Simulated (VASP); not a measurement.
# Co (P6_3/mmc) in VASP: notebook

Runs on Co. Level: r2SCAN. Tasks: single point.

Program: VASP 6.6.1. These are calculated values, not measurements. Logs are shortened: lines on timing, memory, paths and dates and some standing lists are left out, and cuts for length are marked.

### Step 1. The cell of the first run

Symmetry: P6_3/mmc, No. 194, hexagonal system. Conventional cell: a = 2.494 Å, b = 2.494 Å, c = 4.012 Å, α = 90.00°, β = 90.00°, γ = 120.00°. Within 3.3 Å of Co (site symmetry -6m2) lie 12 Co at 2.47 to 2.49 Å.

### Step 2. Single point, r2SCAN, collinear spin, ferromagnetic start

POSCAR

```
Co
1.0
    2.4943520863      0.0000000000      0.0000000000
   -1.2471760431      2.1601722727      0.0000000000
    0.0000000000      0.0000000000      4.0119874198
Co
2
Direct
    0.6666666667      0.3333333333      0.7500000000
    0.3333333333      0.6666666667      0.2500000000
```

INCAR.step1

```
PREC = Accurate
ENCUT = 520
ISMEAR = 0
SIGMA = 0.1
LREAL = False
LASPH = True
NELM = 150
ISPIN = 2
MAGMOM = 3 3
LMAXMIX = 4
NBANDS = 20
GGA = PE
ALGO = Normal
EDIFF = 1E-4
LWAVE = True
LCHARG = False
```

INCAR.step2

```
PREC = Accurate
ENCUT = 520
EDIFF = 1E-6
ISMEAR = 0
SIGMA = 0.1
LREAL = False
LASPH = True
NELM = 150
ALGO = Normal
ISIF = 2
LWAVE = False
LCHARG = False
ISPIN = 2
MAGMOM = 3 3
LORBIT = 11
LMAXMIX = 4
METAGGA = R2SCAN
LMIXTAU = True
NBANDS = 20
ISTART = 1
```

KPOINTS

```
Automatic mesh
0
Gamma
  12 12 4
```

Potentials or basis: VASP PAW PBE potentials, release 64 (Co).

Launch:

```
cat potpaw_PBE.64/Co/POTCAR > POTCAR
cp INCAR.step1 INCAR
mpirun -np 1 vasp_std > vasp.out
cp INCAR.step2 INCAR
mpirun -np 1 vasp_std > vasp.out
```

OUTCAR:

```text
PREC = Accurate
   ENCUT = 520
   EDIFF = 1E-6
   ISMEAR = 0
   LREAL = False
   LASPH = True
   NELM = 150
   ISIF = 2
   ISPIN = 2
   LORBIT = 11
   METAGGA = R2SCAN
   ISTART = 1

 ion  position               nearest neighbor table
   1  0.667  0.333  0.750-   2 2.47   2 2.47   2 2.47   2 2.47   2 2.47   2 2.47
   2  0.333  0.667  0.250-   1 2.47   1 2.47   1 2.47   1 2.47   1 2.47   1 2.47

  LATTYP: Found a hexagonal cell.
 ALAT       =     2.4943520863
 C/A-ratio  =     1.6084286745

  Lattice vectors:

 A1 = (   2.4943520863,   0.0000000000,   0.0000000000)
 A2 = (  -1.2471760431,   2.1601722727,   0.0000000000)
 A3 = (   0.0000000000,   0.0000000000,   4.0119874198)

Analysis of symmetry for initial positions (statically):
=====================================================================
 Subroutine PRICEL returns:
 Original cell was already a primitive cell.

 Routine SETGRP: Setting up the symmetry group for a
 hexagonal supercell.

 Subroutine GETGRP returns: Found 24 space group operations
 (whereof 12 operations were pure point group operations)
 out of a pool of 24 trial point group operations.

The static configuration has the point symmetry D_3d.
 The point group associated with its full space group is D_6h.

Analysis of symmetry for dynamics (positions and initial velocities):
=====================================================================
 Subroutine PRICEL returns:
 Original cell was already a primitive cell.

 Routine SETGRP: Setting up the symmetry group for a
 hexagonal supercell.

 Subroutine GETGRP returns: Found 24 space group operations
 (whereof 12 operations were pure point group operations)
 out of a pool of 24 trial point group operations.

The dynamic configuration has the point symmetry D_3d.
 The point group associated with its full space group is D_6h.

Analysis of structural, dynamic, and magnetic symmetry:
=====================================================================
 Subroutine PRICEL returns:
 Original cell was already a primitive cell.

 Routine SETGRP: Setting up the symmetry group for a
 hexagonal supercell.

 Subroutine GETGRP returns: Found 24 space group operations
 (whereof 12 operations were pure point group operations)
 out of a pool of 24 trial point group operations.

The overall configuration has the point symmetry D_3d.
 The point group associated with its full space group is D_6h.

 Subroutine INISYM returns: Found 24 space group operations
 (whereof 12 operations are pure point group operations),
 and found     1 'primitive' translations

----------------------------------------------------------------------------------------

                                     Primitive cell

  volume of cell :      21.6175

  direct lattice vectors                    reciprocal lattice vectors
     2.494352086  0.000000000  0.000000000     0.400905712  0.231463021  0.000000000
    -1.247176043  2.160172273  0.000000000     0.000000000  0.462926042  0.000000000
     0.000000000  0.000000000  4.011987420     0.000000000  0.000000000  0.249253025

  length of vectors
     2.494352086  2.494352086  4.011987420     0.462926042  0.462926042  0.249253025

  position of ions in fractional coordinates (direct lattice)
     0.666666667  0.333333333  0.750000000
     0.333333333  0.666666667  0.250000000

  ion indices of the primitive-cell ions
   primitive index   ion index
                 1           1
                 2           2

----------------------------------------------------------------------------------------

 KPOINTS: Automatic mesh

Automatic generation of k-mesh.
 Grid dimensions read from file:
 generate k-points for:   12   12    4

 Generating k-lattice:

  Cartesian coordinates                     Fractional coordinates (reciprocal lattice)
     0.033408809  0.019288585  0.000000000     0.083333333  0.000000000  0.000000000
     0.000000000  0.038577170  0.000000000     0.000000000  0.083333333  0.000000000
     0.000000000  0.000000000  0.062313256     0.000000000  0.000000000  0.250000000

  Length of vectors
     0.038577170  0.038577170  0.062313256

  Shift w.r.t. Gamma in fractional coordinates (k-lattice)
     0.000000000  0.000000000  0.000000000

 Subroutine IBZKPT returns following result:
 ===========================================

 Found     57 irreducible k-points:

 Following reciprocal coordinates:
            Coordinates               Weight
  0.000000  0.000000  0.000000      1.000000
  0.083333 -0.000000  0.000000      6.000000
  0.166667 -0.000000  0.000000      6.000000
  0.250000 -0.000000  0.000000      6.000000
  0.333333  0.000000  0.000000      6.000000
  0.416667 -0.000000  0.000000      6.000000
[... 16 lines left out ...]
  0.250000 -0.000000  0.250000     12.000000
  0.333333  0.000000  0.250000     12.000000
 [... further k-points ...]
   k-points           NKPTS =     57   k-points in BZ     NKDIM =     57   number of bands    NBANDS=     20
   number of dos      NEDOS =    301   number of ions     NIONS =      2
   total plane-waves  NPLWV =  12000
   dimension x,y,z NGX =    20 NGY =   20 NGZ =   30
   dimension x,y,z NGXF=    40 NGYF=   40 NGZF=   60
   ions per type =               2
   NGX,Y,Z   is equivalent  to a cutoff of  13.33, 13.33, 12.43 a.u.
   NGXF,Y,Z  is equivalent  to a cutoff of  26.66, 26.66, 24.86 a.u.
 SYSTEM =  unknown system
   PREC   = accura    normal or accurate (medium, high low for compatibility)
   ISTART =      1    job   : 0-new  1-cont  2-samecut
   ICHARG =      0    charge: 1-file 2-atom 10-const
   ISPIN  =      2    spin polarized calculation?
   LNONCOLLINEAR =      F non collinear calculations
   LSORBIT =      F    spin-orbit coupling
   LASPH  =      T    aspherical Exc in radial PAW
   ENCUT  =  520.0 eV  38.22 Ry    6.18 a.u.   4.64  4.64  7.46*2*pi/ulx,y,z
   NELM   =    150;   NELMIN=  2; NELMDL=  0     # of ELM steps
   EDIFF  = 0.1E-05   stopping-criterion for ELM
   LREAL  =      F    real-space projection
   EDIFFG = 0.1E-04   stopping-criterion for IOM
   NSW    =      0    number of steps for IOM
   IBRION =     -1    ionic relax: 0-MD 1-quasi-New 2-CG
   NFREE  =      0    steps in history (QN), initial steepest desc. (CG)
   ISIF   =      2    stress and relaxation
   ISYM   =      2    0-nonsym 1-usesym 2-fastsym
   POTIM  = 0.5000    time-step for ionic-motion
   TEBEG  =    0.0;   TEEND  =   0.0 temperature during run
   PSTRESS=    0.0 pullay stress
   NELECT =      18.0000    total number of electrons
   NUPDOWN=      -1.0000    fix difference up-down
   EMIN   =  10.00;   EMAX   =-10.00  energy-range for DOS
   EFERMI =   0.00;   METHOD = LEGACY
   ISMEAR =     0;   SIGMA  =   0.10  broadening in eV -4-tet -1-fermi 0-gaus
   EFERMI_NEDOS =   21; number of points for ismear=-14 and -15
   IALGO  =     38    algorithm
   IMIX   =      4    mixing-type and parameters
     AMIX     =   0.40;   BMIX     =  1.00
     AMIX_MAG =   1.60;   BMIX_MAG =  1.00
  volume/ion in A,a.u.               =      10.81        72.94
  Fermi-wavevector in a.u.,A,eV,Ry     =   1.540153  2.910466 32.273974  2.372070
  Thomas-Fermi vector in A             =   2.646280
   LORBIT       =     11    0 simple, 1 ext, 2 COOP (PROOUT), +10 PAW based schemes
   METAGGA = R2SCAN    functional components
   LHFCALC =     F    Hartree Fock is set to
   AEXX    =    0.0000 exact exchange contribution
   IVDW    =     0    specifies the selected vdW correction
   LEPSILON=     F    determine dielectric tensor
   LRPA    =     F    only Hartree local field effects (RPA)
 spin polarized calculation
 Gauss-broadening in eV      SIGMA  =   0.10
  energy-cutoff  :      520.00
  volume of cell :       21.62
 maximum number of plane-waves:       592
 NGX is ok and might be reduce to    20
   NGX =  9   NGY =  9   NGZ = 15

 number of electron      17.9999993 magnetization       3.4626557

 Free energy of the ion-electron system (eV)
  ---------------------------------------------------
  ext. energy  EPLUGINS =         0.00000000
  ---------------------------------------------------
  free energy    TOTEN  =       -26.41837557 eV

  energy without entropy =      -26.40954755  energy(sigma->0) =      -26.41396156

 E-fermi :  10.3643     XC(G=0): -14.7019

 val. band max:       10.3437876435   @ k =   0.3333   0.2500   0.5000
 cond. band min:      10.3710000813   @ k =   0.3333   0.0000   0.5000
 fundamental gap:      0.0272124379
 Fermi energy:        10.3643113747

 spin component 1

 k-point     1 :       0.0000    0.0000    0.0000
  band No.  band energies     occupation
      1       1.0201      1.00000
      2       4.6132      1.00000
      3       7.0281      1.00000
      4       7.0282      1.00000
      5       7.0386      1.00000
      6       7.3386      1.00000
[... 12 lines left out ...]
     19      36.8372      0.00000
     20      36.8841      0.00000
[... 507 lines left out ...]
 k-point    24 :       0.3333    0.0000    0.2500
  band No.  band energies     occupation
      1       4.3457      1.00000
      2       5.3071      1.00000
      3       5.7402      1.00000
      4       6.3190      1.00000
      5       7.1595      1.00000
      6       7.2174      1.00000
[... 12 lines left out ...]
     19      34.0486      0.00000
     20      34.4634      0.00000

 [... further k-points ...]

 spin component 2

 k-point     1 :       0.0000    0.0000    0.0000
  band No.  band energies     occupation
      1       0.4141      1.00000
      2       5.8055      1.00000
      3       9.4916      1.00000
      4       9.4937      1.00000
      5       9.4937      1.00000
      6       9.6665      1.00000
[... 12 lines left out ...]
     19      37.5211      0.00000
     20      37.5211      0.00000
[... 507 lines left out ...]
 k-point    24 :       0.3333    0.0000    0.2500
  band No.  band energies     occupation
      1       4.4403      1.00000
      2       6.6157      1.00000
      3       7.4561      1.00000
      4       8.2508      1.00000
      5       9.2055      1.00000
      6       9.7517      1.00000
[... 12 lines left out ...]
     19      34.7650      0.00000
     20      35.2803      0.00000

 [... further k-points ...]

------------------------ aborting loop because EDIFF is reached ----------------------------------------

  FORCE on cell =-STRESS in cart. coord.  units (eV):
  Direction    XX          YY          ZZ          XY          YZ          ZX
  --------------------------------------------------------------------------------------
  -------------------------------------------------------------------------------------
  Total       -0.7337965     -0.7337965     -0.2648084     -0.0000000     -0.0000000     -0.0000000
  in kB      -54.3851720    -54.3851720    -19.6262183     -0.0000000     -0.0000000     -0.0000000
  external PRESSURE =     -42.7988541 kB  Pullay stress =       0.0000000 kB

 VOLUME and BASIS-vectors are now :
 -----------------------------------------------------------------------------
  energy-cutoff  :      520.00
  volume of cell :       21.62
      direct lattice vectors                 reciprocal lattice vectors
     2.494352086  0.000000000  0.000000000     0.400905712  0.231463021  0.000000000
    -1.247176043  2.160172273  0.000000000     0.000000000  0.462926042  0.000000000
     0.000000000  0.000000000  4.011987420     0.000000000  0.000000000  0.249253025

 POSITION                                       TOTAL-FORCE (eV/Angst)
 -----------------------------------------------------------------------------------
      1.24718      0.72006      3.00899        -0.000000     -0.000000      0.000000
     -0.00000      1.44011      1.00300         0.000000      0.000000      0.000000
 -----------------------------------------------------------------------------------
    total drift:                                0.000000     -0.000000     -0.000000

  FREE ENERGIE OF THE ION-ELECTRON SYSTEM (eV)
  ---------------------------------------------------
  free  energy   TOTEN  =       -26.4183755680 eV

  energy  without entropy=      -26.4095475524  energy(sigma->0) =      -26.41396156

 total charge

# of ion       s       p       d       tot
------------------------------------------
    1        0.511   0.562   7.231   8.303
    2        0.511   0.562   7.231   8.303
--------------------------------------------------
tot          1.022   1.123  14.461  16.606

 magnetization (x)

# of ion       s       p       d       tot
------------------------------------------
    1       -0.014  -0.088   1.900   1.798
    2       -0.014  -0.088   1.900   1.798
--------------------------------------------------
tot         -0.027  -0.176   3.799   3.596
```

Wall time 92 s (1 thread of AMD EPYC 9R45 (Zen 5), shared host); peak memory 0.14 GiB.

What came out:

```yaml
Free_energy: -26.4184 eV
Pressure: -4.3 GPa
Net_moment: 3.46 μB per cell
Site_moments: Co +1.80 μB
Valence_electrons_inside_the_program's_atomic_spheres: Co 8.30
```

Stress tensor (GPa, compression positive):
```
-5.44  0.00  0.00
 0.00 -5.44  0.00
 0.00  0.00 -1.96
```

Caveat: the k points lie up to 0.39 Å⁻¹ apart; the PAW data sets were made with another functional, which shifts forces and pressure a little.

### Step 3. Single point, r2SCAN, collinear spin, ferromagnetic start

This run uses another cell than the first one, of 10.64 Å³/atom.

POSCAR

```
Co
1.0
    2.4729637136      0.0000000000      0.0000000000
   -1.2364818568      2.1416493986      0.0000000000
    0.0000000000      0.0000000000      4.0161390466
Co
2
Direct
    0.6666666667      0.3333333333      0.7500000000
    0.3333333333      0.6666666667      0.2500000000
```

INCAR.step1

```
SYSTEM = Co
ALGO = Normal
EDIFF = 1E-4
ENCUT = 520
GGA = PE
ISMEAR = 0
ISPIN = 2
LASPH = .TRUE.
LCHARG = .FALSE.
LMAXMIX = 4
LREAL = .FALSE.
LWAVE = .TRUE.
MAGMOM = 2.07 2.07
NBANDS = 20
NELM = 150
PREC = Accurate
SIGMA = 0.1
```

INCAR.step2

```
SYSTEM = Co
ALGO = Normal
EDIFF = 1E-6
ENCUT = 520
ISIF = 2
ISMEAR = 0
ISPIN = 2
ISTART = 1
LASPH = .TRUE.
LCHARG = .TRUE.
LELF = .TRUE.
LMAXMIX = 4
LMIXTAU = .TRUE.
LORBIT = 11
LREAL = .FALSE.
LVHAR = .TRUE.
LWAVE = .FALSE.
MAGMOM = 2.07 2.07
METAGGA = R2SCAN
NBANDS = 20
NELM = 150
PREC = Accurate
SIGMA = 0.1
```

KPOINTS

```
k-points
0
G
  18 18 10
  0 0 0
```

Potentials or basis: VASP PAW PBE potentials, release 64 (Co).

Launch:

```
cat potpaw_PBE.64/Co/POTCAR > POTCAR
cp INCAR.step1 INCAR
mpirun -np 1 vasp_std > vasp.out
cp INCAR.step2 INCAR
mpirun -np 1 vasp_std > vasp.out
```

Wall time 6.9 min (1 thread of Intel Xeon Platinum 8488C (Sapphire Rapids), shared host); peak memory 0.24 GiB.

The run converged. Its results:

```
Free energy                                           : -26.4167 eV
Pressure                                              : -0.1 GPa
Net moment                                            : 3.50 μB per cell
Site moments                                          : Co +1.81 μB
Valence electrons inside the program's atomic spheres : Co 8.34
```

Stress tensor (GPa, compression positive):
```
-0.07  0.00  0.00
 0.00 -0.07  0.00
 0.00  0.00 -0.30
```

Levels at points of the mesh, in eV from the Fermi level:
Spin up:
```tsv
k point	band 7	band 8	band 9	band 10	band 11	band 12	band 13	band 14	band 15	band 16
(0.00, 0.00, 0.00)	-3.07	-2.72	-2.72	-1.61	-1.61	-0.29	6.29	22.92	25.71	25.71
(0.50, 0.00, 0.00)	-2.94	-1.44	-1.40	-1.29	0.94	3.16	9.91	10.70	12.91	14.42
(0.00, 0.00, 0.50)	-3.45	-3.45	-1.93	-1.93	-1.93	-1.93	15.40	15.40	23.71	23.71
(0.50, 0.00, 0.50)	-1.76	-1.76	-1.35	-1.35	1.46	1.46	7.32	7.32	19.16	19.16
```
Spin down:
```tsv
k point	band 4	band 5	band 6	band 7	band 8	band 9	band 10	band 11
(0.00, 0.00, 0.00)	-0.90	-0.90	-0.82	-0.50	-0.50	0.01	0.01	1.30
(0.50, 0.00, 0.00)	-2.35	-1.09	-1.03	-0.62	1.43	1.58	1.60	2.68
(0.00, 0.00, 0.50)	-1.68	-0.96	-0.96	-0.96	-0.96	0.94	0.94	0.94
(0.50, 0.00, 0.50)	-2.58	0.03	0.03	0.10	0.10	1.53	1.53	2.21
```

Caveat: the PAW data sets were made with another functional, which shifts forces and pressure a little.
